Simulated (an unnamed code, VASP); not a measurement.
## Two plane-wave programs on CsCl

INCAR

```
PREC = Accurate
ENCUT = 500
EDIFF = 1E-6
ISMEAR = 0
SIGMA = 0.05
LREAL = False
LASPH = True
NELM = 120
ALGO = Normal
ISIF = 2
LWAVE = False
LCHARG = False
GGA = PS
NBANDS = 15
GGA_COMPAT = False
```

The input KPOINTS:

```
Automatic mesh
0
Gamma
  6 6 6
```

Contents of POSCAR:

```
CsCl
1.0
    0.0000000000      3.2292000000      3.3696000000
    3.2292000000      0.0000000000      3.3696000000
    3.2292000000      3.2292000000      0.0000000000
Cs Cl
1 1
Direct
    0.0000000000      0.0000000000      0.0000000000
    0.5000000000      0.5000000000      0.5000000000
```

Input for the unnamed code:

```yaml
crystal:
  lattice:
    - [0.0, 3.2292, 3.3696]
    - [3.2292, 0.0, 3.3696]
    - [3.2292, 3.2292, 0.0]
  atoms:
    - { symbol: Cs, position: [0.0, 0.0, 0.0] }
    - { symbol: Cl, position: [0.5, 0.5, 0.5] }
basis:
  ecutwfc: 420
kpoints:
  mp_grid: { grid: [6, 6, 6] }
hamiltonian:
  xc: pbesol
scf:
  occupations: { method: gaussian, width: 0.05 }
output:
  forces: true
  stress: true
  eigenvalues: true
```

Change from the starting cell: strain -0.080 along x and y, -0.040 along z, atoms carried along.

Alike in both runs: task single point; functional PBEsol; k mesh 6 × 6 × 6; occupations gaussian, width 0.05 eV; no spin polarisation.

|  | VASP | unnamed code |
| --- | --- | --- |
| version | VASP 6.6.1 | unnamed code |
| potentials or method | VASP PAW PBE potentials, release 64 (Cs_sv, Cl), cutoff 500 eV | scalar-relativistic, plane waves, PAW |
| valence electrons in the cell | 16 | 16 |

VASP gave:

- gap on the k mesh at the Fermi level (eV): 4.81
- least direct gap on the mesh (eV): 4.81
- pressure (GPa): 3.7
- traceless stress, the component that is largest in VASP (GPa): -1.78

Q: Estimate the unnamed code's values.

A: gap on the k mesh at the Fermi level (eV): 4.82; least direct gap on the mesh (eV): 4.82; pressure (GPa): 3.6; traceless stress, the component that is largest in VASP (GPa): -1.74.

VASP's potentials were made for PBE, not for PBEsol. With one functional, cell and mesh, what is left measures potentials, basis and numerics.

Neither program's run includes spin-orbit coupling.
